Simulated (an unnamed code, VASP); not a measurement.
## Mg5Te2: VASP beside the unnamed code

```
CELL_PARAMETERS angstrom
4.24267 0.00000 0.00000
-2.12133 3.67426 0.00000
0.00000 0.00000 12.38070
ATOMIC_POSITIONS crystal
Mg 0.33333 0.66667 0.72262
Mg 0.66667 0.33333 0.56759
Mg 0.66667 0.33333 0.27738
Mg 0.33333 0.66667 0.43241
Mg 0.00000 0.00000 0.00000
Te 0.66667 0.33333 0.85923
Te 0.33333 0.66667 0.14077
```

Alike in both runs: functional PBE; k mesh 12 × 12 × 4; occupations gaussian, width 0.1 eV; no spin polarisation.

The unnamed code relaxed the structure, and its values are those at the end. VASP's run is a single point on that final structure, the one shown.

|  | VASP | unnamed code |
| --- | --- | --- |
| version | VASP 6.6.1 | unnamed code |
| potentials or method | VASP PAW PBE potentials, release 64 (Mg, Te) | scalar-relativistic, plane waves, PAW |
| plane-wave cutoff (eV) | 520 | 420 |
| valence electrons in the cell | 22 | 82 |

```tsv
	VASP	unnamed code	unnamed code less VASP
gap on the k mesh at the Fermi level (eV)	none	none	-
pressure (GPa)	0.0	0.0	+0.05
```

A gap of «none» marks a metal or a gap that the smearing closes. The functional is the same, so the differences come from potentials, cutoffs and numerics. VASP's potentials hold 22 valence electrons a cell and the unnamed code's 82, so a difference there can come from the potentials and not from the codes.

Neither program's run includes spin-orbit coupling.

Cost of the runs:

- unnamed code: 5.1 min of wall time on 1 thread of an Intel Xeon at 2.7 GHz, started by `dft run input.yaml --threads 1 --pin off --max-ram 2560MiB --backend cpu --events-out ev --progress --plain --runs-dir out`.

Each time is that of a single run on a host shared with other jobs, which can slow it. The unnamed code's time covers its whole relaxation, of 8 steps. The unnamed code was a development build.
